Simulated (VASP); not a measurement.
# In (I4/mmm) in VASP: single point with PBEsol

Aim: the single point of In with PBEsol.

Program: VASP 6.6.1. These are calculated values, not measurements. Logs are shortened: lines on timing, memory, paths and dates and some standing lists are left out, and cuts for length are marked.

## Step 1: The cell of the first run

The structure is tetragonal, space group I4/mmm (No. 139). The conventional cell has a = 3.259 Å, b = 3.259 Å, c = 4.806 Å, α = 90.00°, β = 90.00°, γ = 90.00°. Within 4.3 Å of In (site symmetry 4/mmm) lie 12 In at 3.26 to 3.33 Å.

## Step 2: Single point, PBEsol

INCAR reads:

```
  PREC = Accurate
  ENCUT = 500
  EDIFF = 1E-6
  ISMEAR = 1
  SIGMA = 0.1
  LREAL = F
  LASPH = T
  NELM = 120
  ALGO = Normal
  ISIF = 2
  LWAVE = F
  LCHARG = T
  GGA = PS
  LELF = T
  LVHAR = T
  NBANDS = 12
  GGA_COMPAT = F
```

KPOINTS reads:

```
Automatic mesh
0
Gamma
  11 11 11
```

POSCAR reads:

```
In
1.0
   -1.6292891937      1.6292891937      2.4028920193
    1.6292891937     -1.6292891937      2.4028920193
    1.6292891937      1.6292891937     -2.4028920193
In
1
Direct
    0.0000000000      0.0000000000      0.0000000000
```

Potentials or basis: VASP PAW PBE potentials, release 64 (In_d).

On the command line:

```bash
$ cat potpaw_PBE.64/In_d/POTCAR > POTCAR
$ mpirun -np 1 vasp_std > vasp.out
```

OUTCAR:

```text
PREC = Accurate
   ENCUT = 500
   EDIFF = 1E-6
   ISMEAR = 1
   LREAL = F
   LASPH = T
   NELM = 120
   ISIF = 2
   GGA = PS

 ion  position               nearest neighbor table
   1  0.000  0.000  0.000-

  LATTYP: Found a body centered tetragonal cell.
 ALAT       =     3.2585783874
 C/A-ratio  =     1.4748100144

  Lattice vectors:

 A1 = (  -1.6292891937,   1.6292891937,   2.4028920193)
 A2 = (   1.6292891937,  -1.6292891937,   2.4028920193)
 A3 = (   1.6292891937,   1.6292891937,  -2.4028920193)

Analysis of symmetry for initial positions (statically):
=====================================================================
 Subroutine PRICEL returns:
 Original cell was already a primitive cell.

 Routine SETGRP: Setting up the symmetry group for a
 body centered tetragonal supercell.

 Subroutine GETGRP returns: Found 16 space group operations
 (whereof 16 operations were pure point group operations)
 out of a pool of 16 trial point group operations.

The static configuration has the point symmetry D_4h.

Analysis of symmetry for dynamics (positions and initial velocities):
=====================================================================
 Subroutine PRICEL returns:
 Original cell was already a primitive cell.

 Routine SETGRP: Setting up the symmetry group for a
 body centered tetragonal supercell.

 Subroutine GETGRP returns: Found 16 space group operations
 (whereof 16 operations were pure point group operations)
 out of a pool of 16 trial point group operations.

The dynamic configuration has the point symmetry D_4h.

 Subroutine INISYM returns: Found 16 space group operations
 (whereof 16 operations are pure point group operations),
 and found     1 'primitive' translations

----------------------------------------------------------------------------------------

                                     Primitive cell

  volume of cell :      25.5147

  direct lattice vectors                    reciprocal lattice vectors
    -1.629289194  1.629289194  2.402892019     0.000000000  0.306882291  0.208082592
     1.629289194 -1.629289194  2.402892019     0.306882291  0.000000000  0.208082592
     1.629289194  1.629289194 -2.402892019     0.306882291  0.306882291  0.000000000

  length of vectors
     3.329122498  3.329122498  3.329122498     0.370776355  0.370776355  0.433997098

  position of ions in fractional coordinates (direct lattice)
     0.000000000  0.000000000  0.000000000

  ion indices of the primitive-cell ions
   primitive index   ion index
                 1           1

----------------------------------------------------------------------------------------

 KPOINTS: Automatic mesh

Automatic generation of k-mesh.
 Grid dimensions read from file:
 generate k-points for:   11   11   11

 Generating k-lattice:

  Cartesian coordinates                     Fractional coordinates (reciprocal lattice)
     0.000000000  0.027898390  0.018916599     0.090909091 -0.000000000  0.000000000
     0.027898390  0.000000000  0.018916599    -0.000000000  0.090909091  0.000000000
     0.027898390  0.027898390  0.000000000     0.000000000  0.000000000  0.090909091

  Length of vectors
     0.033706941  0.033706941  0.039454282

  Shift w.r.t. Gamma in fractional coordinates (k-lattice)
     0.000000000  0.000000000  0.000000000

 Subroutine IBZKPT returns following result:
 ===========================================

 Found    126 irreducible k-points:

 Following reciprocal coordinates:
            Coordinates               Weight
  0.000000  0.000000  0.000000      1.000000
  0.090909  0.000000  0.000000      8.000000
  0.181818  0.000000 -0.000000      8.000000
  0.272727 -0.000000  0.000000      8.000000
  0.363636 -0.000000  0.000000      8.000000
  0.454545  0.000000 -0.000000      8.000000
[... 16 lines left out ...]
 -0.272727  0.181818 -0.000000     16.000000
 -0.181818  0.181818  0.000000      4.000000
 [... further k-points ...]
   k-points           NKPTS =    126   k-points in BZ     NKDIM =    126   number of bands    NBANDS=     12
   number of dos      NEDOS =    301   number of ions     NIONS =      1
   total plane-waves  NPLWV =  13824
   dimension x,y,z NGX =    24 NGY =   24 NGZ =   24
   dimension x,y,z NGXF=    48 NGYF=   48 NGZF=   48
   ions per type =               1
   NGX,Y,Z   is equivalent  to a cutoff of  11.98, 11.98, 11.98 a.u.
   NGXF,Y,Z  is equivalent  to a cutoff of  23.97, 23.97, 23.97 a.u.
 SYSTEM =  unknown system
   PREC   = accura    normal or accurate (medium, high low for compatibility)
   ISTART =      0    job   : 0-new  1-cont  2-samecut
   ICHARG =      2    charge: 1-file 2-atom 10-const
   ISPIN  =      1    spin polarized calculation?
   LNONCOLLINEAR =      F non collinear calculations
   LSORBIT =      F    spin-orbit coupling
   LASPH  =      T    aspherical Exc in radial PAW
   ENCUT  =  500.0 eV  36.75 Ry    6.06 a.u.   6.07  6.07  6.07*2*pi/ulx,y,z
   NELM   =    120;   NELMIN=  2; NELMDL= -5     # of ELM steps
   EDIFF  = 0.1E-05   stopping-criterion for ELM
   LREAL  =      F    real-space projection
   EDIFFG = 0.1E-04   stopping-criterion for IOM
   NSW    =      0    number of steps for IOM
   IBRION =     -1    ionic relax: 0-MD 1-quasi-New 2-CG
   NFREE  =      0    steps in history (QN), initial steepest desc. (CG)
   ISIF   =      2    stress and relaxation
   ISYM   =      2    0-nonsym 1-usesym 2-fastsym
   POTIM  = 0.5000    time-step for ionic-motion
   TEBEG  =    0.0;   TEEND  =   0.0 temperature during run
   PSTRESS=    0.0 pullay stress
   NELECT =      13.0000    total number of electrons
   NUPDOWN=      -1.0000    fix difference up-down
   EMIN   =  10.00;   EMAX   =-10.00  energy-range for DOS
   EFERMI =   0.00;   METHOD = LEGACY
   ISMEAR =     1;   SIGMA  =   0.10  broadening in eV -4-tet -1-fermi 0-gaus
   EFERMI_NEDOS =   21; number of points for ismear=-14 and -15
   IALGO  =     38    algorithm
   IMIX   =      4    mixing-type and parameters
     AMIX     =   0.40;   BMIX     =  1.00
     AMIX_MAG =   1.60;   BMIX_MAG =  1.00
  volume/ion in A,a.u.               =      25.51       172.18
  Fermi-wavevector in a.u.,A,eV,Ry     =   1.307552  2.470916 23.261787  1.709693
  Thomas-Fermi vector in A             =   2.438279
   LORBIT       =      0    0 simple, 1 ext, 2 COOP (PROOUT), +10 PAW based schemes
   GGA     = PS    functional components
   LHFCALC =     F    Hartree Fock is set to
   AEXX    =    0.0000 exact exchange contribution
   IVDW    =     0    specifies the selected vdW correction
   LEPSILON=     F    determine dielectric tensor
   LRPA    =     F    only Hartree local field effects (RPA)
 non-spin polarized calculation
 Methfessel and Paxton  Order N= 1 SIGMA  =   0.10
  energy-cutoff  :      500.00
  volume of cell :       25.51
 maximum number of plane-waves:       661
   NGX = 13   NGY = 13   NGZ = 13

 number of electron      13.0000009 magnetization

 Free energy of the ion-electron system (eV)
  ---------------------------------------------------
  ext. energy  EPLUGINS =         0.00000000
  ---------------------------------------------------
  free energy    TOTEN  =        -2.98350967 eV

  energy without entropy =       -2.98316699  energy(sigma->0) =       -2.98339544

 E-fermi :   7.6522     XC(G=0): -10.5258

 val. band max:        7.6323904757   @ k =  -0.1818   0.3636   0.0909
 cond. band min:       7.6737202023   @ k =   0.2727   0.1818   0.0909
 fundamental gap:      0.0413297266
 Fermi energy:         7.6522119277

 k-point     1 :       0.0000    0.0000    0.0000
  band No.  band energies     occupation
      1      -6.9719      2.00000
      2      -6.9091      2.00000
      3      -6.9091      2.00000
      4      -6.7767      2.00000
      5      -6.7135      2.00000
      6      -2.0983      2.00000
      7      18.3912      0.00000
      8      18.3912      0.00000
      9      18.5010      0.00000
     10      19.2399      0.00000
     11      21.8203      0.00000
     12      21.8813      0.00000

 k-point     2 :       0.0909    0.0000    0.0000
  band No.  band energies     occupation
      1      -6.9613      2.00000
      2      -6.9075      2.00000
      3      -6.8948      2.00000
      4      -6.7757      2.00000
      5      -6.7173      2.00000
      6      -1.9135      2.00000
      7      16.3250      0.00000
      8      18.0790      0.00000
      9      18.1294      0.00000
     10      19.0798      0.00000
     11      22.3962      0.00000
     12      22.4203      0.00000

 k-point     3 :       0.1818    0.0000   -0.0000
  band No.  band energies     occupation
      1      -6.9529      2.00000
      2      -6.9035      2.00000
      3      -6.8671      2.00000
      4      -6.7554      2.00000
      5      -6.7164      2.00000
      6      -1.3520      2.00000
      7      13.1426      0.00000
      8      17.3320      0.00000
      9      17.6214      0.00000
     10      19.0109      0.00000
     11      21.7744      0.00000
     12      23.1923      0.00000
[... 286 lines left out ...]
 k-point    23 :      -0.2727    0.1818   -0.0000
  band No.  band energies     occupation
      1      -7.0053      2.00000
      2      -6.8575      2.00000
      3      -6.7969      2.00000
      4      -6.7738      2.00000
      5      -6.6708      2.00000
      6      -0.3704      2.00000
      7      12.4795      0.00000
      8      14.3264      0.00000
      9      15.4727      0.00000
     10      17.1989      0.00000
     11      18.2758      0.00000
     12      24.7585      0.00000

 k-point    24 :      -0.1818    0.1818    0.0000
  band No.  band energies     occupation
      1      -6.9826      2.00000
      2      -6.8445      2.00000
      3      -6.8142      2.00000
      4      -6.8129      2.00000
      5      -6.7097      2.00000
      6      -1.0778      2.00000
      7      15.0356      0.00000
      8      15.1738      0.00000
      9      15.9552      0.00000
     10      17.1029      0.00000
     11      18.9593      0.00000
     12      25.1989      0.00000

 [... further k-points ...]

------------------------ aborting loop because EDIFF is reached ----------------------------------------

  FORCE on cell =-STRESS in cart. coord.  units (eV):
  Direction    XX          YY          ZZ          XY          YZ          ZX
  --------------------------------------------------------------------------------------
  -------------------------------------------------------------------------------------
  Total       -0.0058280     -0.0058280      0.0110464      0.0000000      0.0000000      0.0000000
  in kB       -0.3659666     -0.3659666      0.6936485      0.0000000      0.0000000      0.0000000
  external PRESSURE =      -0.0127616 kB  Pullay stress =       0.0000000 kB

 VOLUME and BASIS-vectors are now :
 -----------------------------------------------------------------------------
  energy-cutoff  :      500.00
  volume of cell :       25.51
      direct lattice vectors                 reciprocal lattice vectors
    -1.629289194  1.629289194  2.402892019     0.000000000  0.306882291  0.208082592
     1.629289194 -1.629289194  2.402892019     0.306882291  0.000000000  0.208082592
     1.629289194  1.629289194 -2.402892019     0.306882291  0.306882291  0.000000000

 POSITION                                       TOTAL-FORCE (eV/Angst)
 -----------------------------------------------------------------------------------
      0.00000      0.00000      0.00000         0.000000     -0.000000      0.000000
 -----------------------------------------------------------------------------------
    total drift:                               -0.000000      0.000000      0.000000

  FREE ENERGIE OF THE ION-ELECTRON SYSTEM (eV)
  ---------------------------------------------------
  free  energy   TOTEN  =        -2.9835096674 eV

  energy  without entropy=       -2.9831669937  energy(sigma->0) =       -2.98339544
```

Wall time 13 s (1 thread of Intel Xeon 8481C, shared host); peak memory 0.16 GiB.

What came out:

```yaml
Free_energy: -2.9835 eV
Pressure: 0.0 GPa
Band_gap_on_the_k_mesh: zero (an odd number of electrons rules out a gap without spin polarisation)
```

Stress tensor (GPa, compression positive):
```
-0.04  0.00  0.00
 0.00 -0.04  0.00
 0.00  0.00  0.07
```

Caveat: the PAW data sets were made with another functional, which shifts forces and pressure a little; spin-orbit coupling is left out, which moves the levels of the heavy elements.

The gap in the log of VASP goes by the Fermi energy; the results here count the filled bands.